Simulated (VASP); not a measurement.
# Br (Pm-3m) in VASP: a series of runs

Br is run at these levels: LDA; tasks: single point, relaxation of cell and atoms.

Program: VASP 6.6.1. These are calculated values, not measurements. Logs are shortened: lines on timing, memory, paths and dates and some standing lists are left out, and cuts for length are marked.

**1. The cell of the first run**

The structure is cubic, space group Pm-3m (No. 221). The conventional cell has a = 3.003 Å, b = 3.003 Å, c = 3.003 Å, α = 90.00°, β = 90.00°, γ = 90.00°. Within 4.0 Å of Br (site symmetry m-3m) lie 6 Br at 3.00 Å.

**2. Single point, LDA**

Contents of INCAR:

```
PREC = Accurate
ENCUT = 500
EDIFF = 1E-6
ISMEAR = -1
SIGMA = 0.05
LREAL = F
LASPH = T
NELM = 120
ALGO = Normal
ISIF = 2
LWAVE = F
LCHARG = F
GGA = CA
NBANDS = 10
GGA_COMPAT = F
```

Contents of KPOINTS:

```
Automatic mesh
0
Gamma
  12 12 12
```

Contents of POSCAR:

```
Br
1.0
    3.0031232996      0.0000000000      0.0000000000
    0.0000000000      3.0031232996      0.0000000000
    0.0000000000      0.0000000000      3.0031232996
Br
1
Direct
    0.0000000000      0.0000000000      0.0000000000
```

Potentials or basis: VASP PAW LDA potentials, release 64 (Br).

Launch:

```
> cat potpaw_LDA.64/Br/POTCAR > POTCAR
> mpirun -np 1 vasp_std > vasp.out
```

OUTCAR:

```text
PREC = Accurate
   ENCUT = 500
   EDIFF = 1E-6
   ISMEAR = -1
   LREAL = F
   LASPH = T
   NELM = 120
   ISIF = 2
   GGA = CA

 ion  position               nearest neighbor table
   1  0.000  0.000  0.000-

  LATTYP: Found a simple cubic cell.
 ALAT       =     3.0031232996

  Lattice vectors:

 A1 = (   3.0031232996,   0.0000000000,   0.0000000000)
 A2 = (   0.0000000000,   3.0031232996,   0.0000000000)
 A3 = (   0.0000000000,   0.0000000000,   3.0031232996)

Analysis of symmetry for initial positions (statically):
=====================================================================
 Subroutine PRICEL returns:
 Original cell was already a primitive cell.

 Routine SETGRP: Setting up the symmetry group for a
 simple cubic supercell.

 Subroutine GETGRP returns: Found 48 space group operations
 (whereof 48 operations were pure point group operations)
 out of a pool of 48 trial point group operations.

The static configuration has the point symmetry O_h .

Analysis of symmetry for dynamics (positions and initial velocities):
=====================================================================
 Subroutine PRICEL returns:
 Original cell was already a primitive cell.

 Routine SETGRP: Setting up the symmetry group for a
 simple cubic supercell.

 Subroutine GETGRP returns: Found 48 space group operations
 (whereof 48 operations were pure point group operations)
 out of a pool of 48 trial point group operations.

The dynamic configuration has the point symmetry O_h .

 Subroutine INISYM returns: Found 48 space group operations
 (whereof 48 operations are pure point group operations),
 and found     1 'primitive' translations

----------------------------------------------------------------------------------------

                                     Primitive cell

  volume of cell :      27.0844

  direct lattice vectors                    reciprocal lattice vectors
     3.003123300  0.000000000  0.000000000     0.332986661  0.000000000  0.000000000
     0.000000000  3.003123300  0.000000000     0.000000000  0.332986661  0.000000000
     0.000000000  0.000000000  3.003123300     0.000000000  0.000000000  0.332986661

  length of vectors
     3.003123300  3.003123300  3.003123300     0.332986661  0.332986661  0.332986661

  position of ions in fractional coordinates (direct lattice)
     0.000000000  0.000000000  0.000000000

  ion indices of the primitive-cell ions
   primitive index   ion index
                 1           1

[... 79 lines left out ...]
   POTIM  = 0.5000    time-step for ionic-motion
   TEBEG  =    0.0;   TEEND  =   0.0 temperature during run
   PSTRESS=    0.0 pullay stress
   NELECT =       7.0000    total number of electrons
   NUPDOWN=      -1.0000    fix difference up-down
   EMIN   =  10.00;   EMAX   =-10.00  energy-range for DOS
   EFERMI =   0.00;   METHOD = LEGACY
   ISMEAR =    -1;   SIGMA  =   0.05  broadening in eV -4-tet -1-fermi 0-gaus
   EFERMI_NEDOS =   21; number of points for ismear=-14 and -15
   IALGO  =     38    algorithm
   IMIX   =      4    mixing-type and parameters
     AMIX     =   0.40;   BMIX     =  1.00
     AMIX_MAG =   1.60;   BMIX_MAG =  1.00
  volume/ion in A,a.u.               =      27.08       182.77
  Fermi-wavevector in a.u.,A,eV,Ry     =   1.042800  1.970606 14.795408  1.087432
  Thomas-Fermi vector in A             =   2.177481
   LORBIT       =      0    0 simple, 1 ext, 2 COOP (PROOUT), +10 PAW based schemes
   GGA     = CA    functional components
   LHFCALC =     F    Hartree Fock is set to
   AEXX    =    0.0000 exact exchange contribution
   IVDW    =     0    specifies the selected vdW correction
   LEPSILON=     F    determine dielectric tensor
   LRPA    =     F    only Hartree local field effects (RPA)
 non-spin polarized calculation
  energy-cutoff  :      500.00
  volume of cell :       27.08
 maximum number of plane-waves:       715
 NGX is ok and might be reduce to    24

 number of electron       6.9999997 magnetization

 Free energy of the ion-electron system (eV)
  ---------------------------------------------------
  ext. energy  EPLUGINS =         0.00000000
  ---------------------------------------------------
  free energy    TOTEN  =        -1.78822331 eV

  energy without entropy =       -1.77804771  energy(sigma->0) =       -1.78313551

 E-fermi :   2.0975     XC(G=0):  -9.3969

 val. band max:        2.0886087461   @ k =   0.1667   0.0000   0.0000
 cond. band min:       2.0985717893   @ k =   0.2500   0.2500   0.0833
 fundamental gap:      0.0099630432
 Fermi energy:         2.0974749834

 k-point     1 :       0.0000    0.0000    0.0000
  band No.  band energies     occupation
      1     -14.1782      2.00000
      2       1.9142      1.95005
      3       1.9142      1.95005
      4       1.9142      1.95005
      5       8.2896      0.00000
      6      10.6297      0.00000
      7      10.6297      0.00000
      8      22.3973      0.00000
      9      22.3973      0.00000
     10      22.3973      0.00000
[... 287 lines left out ...]
 k-point    24 :       0.4167    0.3333    0.0000
  band No.  band energies     occupation
      1     -12.4140      2.00000
      2      -2.4826      2.00000
      3      -1.4564      2.00000
      4       3.1255      0.00000
      5       8.1258      0.00000
      6      13.1575      0.00000
      7      16.9527      0.00000
      8      17.5695      0.00000
      9      18.0874      0.00000
     10      18.1557      0.00000

 [... further k-points ...]

------------------------ aborting loop because EDIFF is reached ----------------------------------------

  FORCE on cell =-STRESS in cart. coord.  units (eV):
  Direction    XX          YY          ZZ          XY          YZ          ZX
  --------------------------------------------------------------------------------------
  -------------------------------------------------------------------------------------
  Total       -0.1386831     -0.1386831     -0.1386831      0.0000000      0.0000000      0.0000000
  in kB       -8.2037895     -8.2037895     -8.2037895      0.0000000      0.0000000      0.0000000
  external PRESSURE =      -8.2037895 kB  Pullay stress =       0.0000000 kB

 VOLUME and BASIS-vectors are now :
 -----------------------------------------------------------------------------
  energy-cutoff  :      500.00
  volume of cell :       27.08
      direct lattice vectors                 reciprocal lattice vectors
     3.003123300  0.000000000  0.000000000     0.332986661  0.000000000  0.000000000
     0.000000000  3.003123300  0.000000000     0.000000000  0.332986661  0.000000000
     0.000000000  0.000000000  3.003123300     0.000000000  0.000000000  0.332986661

 POSITION                                       TOTAL-FORCE (eV/Angst)
 -----------------------------------------------------------------------------------
      0.00000      0.00000      0.00000         0.000000      0.000000      0.000000
 -----------------------------------------------------------------------------------
    total drift:                                0.000000      0.000000      0.000000

  FREE ENERGIE OF THE ION-ELECTRON SYSTEM (eV)
  ---------------------------------------------------
  free  energy   TOTEN  =        -1.7882233059 eV

  energy  without entropy=       -1.7780477068  energy(sigma->0) =       -1.78313551
```

stdout:

```text
POSCAR found type information on POSCAR Br
 POSCAR found :  1 types and       1 ions
 scaLAPACK will be used
 LDA part: xc-table for (Slater(with rela. corr.)+CA(PZ))
 , standard interpolation
 POSCAR, INCAR and KPOINTS ok, starting setup
 FFT: planning ... GRIDC
 FFT: planning ... GRID_SOFT
 FFT: planning ... GRID
 WAVECAR not read
 entering main loop
```

Wall time 5.5 s (1 thread of Intel Xeon 8481C, shared host); peak memory 0.13 GiB.

Results:

```
Free energy            : -1.7882 eV
Pressure               : -0.8 GPa
Band gap on the k mesh : zero (an odd number of electrons rules out a gap without spin polarisation)
```

Caveat: an odd number of electrons without spin polarisation forces a metal; a magnetic or distorted state may lie lower.

**3. Single point, LDA**

Contents of INCAR:

```
SYSTEM = Br
PREC     = Accurate       ! precision mode
ENCUT    = 500            ! plane-wave cutoff, eV
EDIFF    = 1E-6           ! SCF threshold, eV
ISMEAR   = -1             ! smearing method
SIGMA    = 0.05           ! smearing width, eV
LREAL    = .False.        ! projectors in reciprocal space
LASPH    = .True.         ! aspherical terms in the spheres
NELM     = 120            ! most SCF steps
ALGO     = Normal         ! electronic algorithm
ISIF     = 2              ! what is computed and relaxed
LWAVE    = .False.        ! write WAVECAR
LCHARG   = .False.        ! write CHGCAR
NBANDS   = 10             ! bands
GGA_COMPAT= .False.
```

Contents of KPOINTS:

```
regular mesh
0
Gamma
  12 12 12
  0 0 0
```

POSCAR is that of step 2.

Potentials or basis: VASP PAW LDA potentials, release 64 (Br).

Launch:

```
> cat potpaw_LDA.64/Br/POTCAR > POTCAR
> mpirun -np 1 vasp_std > vasp.out
```

OUTCAR:

```text
SYSTEM = Br
   PREC = Accurate
   ENCUT = 500
   EDIFF = 1E-6
   ISMEAR = -1
   LREAL = .False.
   LASPH = .True.
   NELM = 120
   ISIF = 2

 ion  position               nearest neighbor table
   1  0.000  0.000  0.000-

  LATTYP: Found a simple cubic cell.
 ALAT       =     3.0031232996

  Lattice vectors:

 A1 = (   3.0031232996,   0.0000000000,   0.0000000000)
 A2 = (   0.0000000000,   3.0031232996,   0.0000000000)
 A3 = (   0.0000000000,   0.0000000000,   3.0031232996)

Analysis of symmetry for initial positions (statically):
=====================================================================
 Subroutine PRICEL returns:
 Original cell was already a primitive cell.

 Routine SETGRP: Setting up the symmetry group for a
 simple cubic supercell.

 Subroutine GETGRP returns: Found 48 space group operations
 (whereof 48 operations were pure point group operations)
 out of a pool of 48 trial point group operations.

The static configuration has the point symmetry O_h .

Analysis of symmetry for dynamics (positions and initial velocities):
=====================================================================
 Subroutine PRICEL returns:
 Original cell was already a primitive cell.

 Routine SETGRP: Setting up the symmetry group for a
 simple cubic supercell.

 Subroutine GETGRP returns: Found 48 space group operations
 (whereof 48 operations were pure point group operations)
 out of a pool of 48 trial point group operations.

The dynamic configuration has the point symmetry O_h .

 Subroutine INISYM returns: Found 48 space group operations
 (whereof 48 operations are pure point group operations),
 and found     1 'primitive' translations

----------------------------------------------------------------------------------------
[... 112 lines left out ...]
  volume/ion in A,a.u.               =      27.08       182.77
  Fermi-wavevector in a.u.,A,eV,Ry     =   1.042800  1.970606 14.795408  1.087432
  Thomas-Fermi vector in A             =   2.177481
   LORBIT       =      0    0 simple, 1 ext, 2 COOP (PROOUT), +10 PAW based schemes
   GGA     = CA    functional components
   LHFCALC =     F    Hartree Fock is set to
   AEXX    =    0.0000 exact exchange contribution
   IVDW    =     0    specifies the selected vdW correction
   LEPSILON=     F    determine dielectric tensor
   LRPA    =     F    only Hartree local field effects (RPA)
 non-spin polarized calculation
  energy-cutoff  :      500.00
  volume of cell :       27.08
 maximum number of plane-waves:       715
 NGX is ok and might be reduce to    24

 number of electron       6.9999997 magnetization

 Free energy of the ion-electron system (eV)
  ---------------------------------------------------
  ext. energy  EPLUGINS =         0.00000000
  ---------------------------------------------------
  free energy    TOTEN  =        -1.78822331 eV

  energy without entropy =       -1.77804771  energy(sigma->0) =       -1.78313551

 E-fermi :   2.0975     XC(G=0):  -9.3969

 val. band max:        2.0886087461   @ k =   0.1667   0.0000   0.0000
 cond. band min:       2.0985717893   @ k =   0.2500   0.2500   0.0833
 fundamental gap:      0.0099630432
 Fermi energy:         2.0974749834

 k-point     1 :       0.0000    0.0000    0.0000
  band No.  band energies     occupation
      1     -14.1782      2.00000
      2       1.9142      1.95005
      3       1.9142      1.95005
      4       1.9142      1.95005
      5       8.2896      0.00000
      6      10.6297      0.00000
      7      10.6297      0.00000
      8      22.3973      0.00000
      9      22.3973      0.00000
     10      22.3973      0.00000
[... 287 lines left out ...]
 k-point    24 :       0.4167    0.3333    0.0000
  band No.  band energies     occupation
      1     -12.4140      2.00000
      2      -2.4826      2.00000
      3      -1.4564      2.00000
      4       3.1255      0.00000
      5       8.1258      0.00000
      6      13.1575      0.00000
      7      16.9527      0.00000
      8      17.5695      0.00000
      9      18.0874      0.00000
     10      18.1557      0.00000

 [... further k-points ...]

------------------------ aborting loop because EDIFF is reached ----------------------------------------

  FORCE on cell =-STRESS in cart. coord.  units (eV):
  Direction    XX          YY          ZZ          XY          YZ          ZX
  --------------------------------------------------------------------------------------
  -------------------------------------------------------------------------------------
  Total       -0.1386831     -0.1386831     -0.1386831      0.0000000      0.0000000      0.0000000
  in kB       -8.2037895     -8.2037895     -8.2037895      0.0000000      0.0000000      0.0000000
  external PRESSURE =      -8.2037895 kB  Pullay stress =       0.0000000 kB

 VOLUME and BASIS-vectors are now :
 -----------------------------------------------------------------------------
  energy-cutoff  :      500.00
  volume of cell :       27.08
      direct lattice vectors                 reciprocal lattice vectors
     3.003123300  0.000000000  0.000000000     0.332986661  0.000000000  0.000000000
     0.000000000  3.003123300  0.000000000     0.000000000  0.332986661  0.000000000
     0.000000000  0.000000000  3.003123300     0.000000000  0.000000000  0.332986661

 POSITION                                       TOTAL-FORCE (eV/Angst)
 -----------------------------------------------------------------------------------
      0.00000      0.00000      0.00000         0.000000      0.000000      0.000000
 -----------------------------------------------------------------------------------
    total drift:                                0.000000      0.000000      0.000000

  FREE ENERGIE OF THE ION-ELECTRON SYSTEM (eV)
  ---------------------------------------------------
  free  energy   TOTEN  =        -1.7882233059 eV

  energy  without entropy=       -1.7780477068  energy(sigma->0) =       -1.78313551
```

stdout:

```text
POSCAR found type information on POSCAR Br
 POSCAR found :  1 types and       1 ions
 scaLAPACK will be used
 LDA part: xc-table for (Slater(with rela. corr.)+CA(PZ))
 , standard interpolation
 POSCAR, INCAR and KPOINTS ok, starting setup
 FFT: planning ... GRIDC
 FFT: planning ... GRID_SOFT
 FFT: planning ... GRID
 WAVECAR not read
 entering main loop
```

Run time: 8.7 s. Hardware: 1 thread of Intel Xeon 8481C, shared host; peak memory 0.13 GiB.

Results:

```
Free energy            : -1.7882 eV
Pressure               : -0.8 GPa
Band gap on the k mesh : zero (an odd number of electrons rules out a gap without spin polarisation)
```

Caveat: an odd number of electrons without spin polarisation forces a metal; a magnetic or distorted state may lie lower.

**4. Relaxation of cell and atoms, LDA, target pressure -0.87 GPa, at which the enthalpy is minimised**

Contents of INCAR:

```
SYSTEM = Br
ALGO = Normal
EDIFF = 1E-7
EDIFFG = -0.005
ENCUT = 500
GGA = CA
GGA_COMPAT = .False.
IBRION = 2
ISIF = 3
ISMEAR = -1
LASPH = .True.
LCHARG = .False.
LREAL = .False.
LWAVE = .False.
NELM = 120
NELMIN = 4
NSW = 32
PREC = Accurate
PSTRESS = -8.7
SIGMA = 0.05
```

Contents of KPOINTS:

```
k-points
0
Gamma
  12 12 12
  0 0 0
```

POSCAR is that of step 3.

Launch:

```
> cat potpaw_LDA.64/Br/POTCAR > POTCAR
> mpirun -np 1 vasp_std > vasp.out
```

Run time: 6 s. Hardware: 1 thread of Intel Xeon 8481C, shared host; peak memory 0.13 GiB.

It converged, with:

- Free energy: -1.7880 eV
- Relaxed volume: 27.12 Å³/atom
- Relaxed cell: a = 3.005 Å, b = 3.005 Å, c = 3.005 Å, α = 90.00°, β = 90.00°, γ = 90.00°
- Space group after relaxing (to 0.1 Å): Pm-3m (No. 221)
- Energy change on relaxing (the run minimises the enthalpy): +0.2 meV/atom
- Ionic steps: 2
- Pressure after relaxing: -0.9 GPa
- Band gap on the k mesh: zero (an odd number of electrons rules out a gap without spin polarisation)

Step by step:
| step | energy change (eV) | largest force (eV/Å) | pressure (GPa) | volume (Å³) |
| --- | --- | --- | --- | --- |
| 1 | 0.0000 | 0.0000 | -0.81 | 27.08 |
| 2 | 0.0002 | 0.0000 | -0.86 | 27.12 |

Final structure:
```
CELL_PARAMETERS angstrom
3.00461 0.00000 0.00000
0.00000 3.00461 0.00000
0.00000 0.00000 3.00461
ATOMIC_POSITIONS crystal
Br 0.00000 0.00000 0.00000
```

Levels at points of the mesh, in eV from the Fermi level:
| k point | band 1 | band 2 | band 3 | band 4 | band 5 | band 6 | band 7 |
| --- | --- | --- | --- | --- | --- | --- | --- |
| (0.00, 0.00, 0.00) | -16.26 | -0.18 | -0.18 | -0.18 | 6.19 | 8.54 | 8.54 |
| (0.50, 0.00, 0.00) | -15.16 | -5.72 | 0.58 | 0.58 | 9.72 | 10.27 | 11.45 |
| (0.50, 0.50, 0.00) | -14.12 | -4.46 | -4.46 | 1.26 | 4.55 | 12.05 | 15.20 |
| (0.50, 0.50, 0.50) | -13.11 | -3.40 | -3.40 | -3.40 | 7.03 | 7.03 | 7.03 |

Caveat: the cell is relaxed towards a set pressure, so the run minimises the enthalpy, not the energy; an odd number of electrons without spin polarisation forces a metal; a magnetic or distorted state may lie lower.
